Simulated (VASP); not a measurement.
Set up this calculation in VASP 6.6.1, as the native input.

```
Task                   : single point
Functional             : PBE
Potentials or basis    : VASP PAW PBE potentials, release 64 (In_d, W_sv, Se)
Cutoff                 : 500 eV
k mesh                 : 2 × 2 × 3
Occupations            : gaussian, width 0.15 eV
Spin                   : no spin polarisation
Dipole correction      : no
Further INCAR settings : ALGO = Normal; EDIFF = 1e-06; NBANDS = 38
```

The structure of In2WSe3 lies in POSCAR:

```
In2WSe3
1.0
    7.1487708922     -0.0000000031      0.0000000000
   -3.5743854434      6.1910172000      0.0000000000
    0.0000000000      0.0000000000      3.6747195706
In W Se
2 1 3
Direct
    0.6666666667      0.3333333333      0.5000000000
    0.3333333333      0.6666666667      0.5000000000
    0.0000000000      0.0000000000      0.5000000000
    0.0000000000      0.5000000000      0.0000000000
    0.5000000000      0.5000000000      0.0000000000
    0.5000000000      0.0000000000      0.0000000000
```

The cell was generated, and may not be a known phase.

These files were run (other wordings do the same):

INCAR

```
SYSTEM = In2WSe3
PREC = Accurate ; ENCUT = 500
EDIFF = 1E-6 ; ISMEAR = 0
SIGMA = 0.15 ; LREAL = .False.
LASPH = .True. ; NELM = 120
ALGO = Normal ; ISIF = 2
LWAVE = .False. ; LCHARG = .False.
GGA = PE ; NBANDS = 38
GGA_COMPAT = .False.
```

KPOINTS

```
Automatic mesh
0
Gamma
  2 2 3
  0 0 0
```

Potentials or basis: VASP PAW PBE potentials, release 64 (In_d, W_sv, Se).

Command:

```console
$ cat potpaw_PBE.64/In_d/POTCAR potpaw_PBE.64/W_sv/POTCAR potpaw_PBE.64/Se/POTCAR > POTCAR
$ mpirun -np 1 vasp_std > vasp.out
```

Results of the run:

| Property | Result |
| --- | --- |
| Pressure | 0.1 GPa |
| Band gap on the k mesh | zero (bands 29 and 30 overlap by 0.55 eV) |

Caveat: the k points lie up to 0.57 Å⁻¹ apart, too coarse for converged energies and pressures of a metal; spin-orbit coupling is left out, which moves the levels of the heavy elements.

It took 41 s on 1 thread of Intel Xeon 8481C, on a shared host, peak memory 0.27 GiB.
